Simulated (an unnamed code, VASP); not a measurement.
Two plane-wave programs on Ba7B

```
Ba B
1.0
     0.00000    6.42604    6.42604
     6.42604    0.00000    6.42604
     6.42604    6.42604    0.00000
Ba B
7 1
Cartesian
  2.9464 6.4260 6.4260
  9.9057 6.4260 6.4260
  6.4260 2.9464 6.4260
  6.4260 9.9057 6.4260
  6.4260 6.4260 2.9464
  6.4260 6.4260 9.9057
  6.4260 6.4260 6.4260
  0.0000 0.0000 0.0000
```

Alike in both runs: functional PBE; k mesh 6 × 6 × 6; occupations gaussian, width 0.1 eV; no spin polarisation.

The unnamed code relaxed the structure, and its values are those at the end. VASP's run is a single point on that final structure, the one shown.

```csv
,VASP,unnamed code
version,VASP 6.6.1,unnamed code
potentials or method,"VASP PAW PBE potentials, release 64 (Ba_sv, B)","scalar-relativistic, plane waves, PAW"
plane-wave cutoff (eV),520,420
valence electrons in the cell,73,73
```

```csv
,VASP,unnamed code,unnamed code less VASP
gap on the k mesh at the Fermi level (eV),none,none,-
pressure (GPa),0.2,0.0,-0.19
rms of the force components (eV/Å),0.004,0.001,-0.0037
```

A gap of «none» marks a metal or a gap that the smearing closes. The functional is the same, so the differences come from potentials, cutoffs and numerics.

Neither program's run includes spin-orbit coupling.

Run times:

|  | unnamed code | VASP |
| --- | --- | --- |
| wall time | 98 s | not given |
| run on | 1 thread | 1 core |
| processor | Intel Xeon Platinum 8581C (Emerald Rapids) | Intel Xeon Platinum 8259CL (Skylake/Cascade Lake) |
| launch command | `dft run input.yaml --threads 1 --pin off --max-ram 2560MiB --backend cpu --events-out ev --progress --plain --runs-dir out` | `mpirun -np 1 vasp_std > vasp.out` |

Each run was timed once on a shared host, so it is rough. The unnamed code's time covers its whole relaxation, of 5 steps. The unnamed code was a development build.
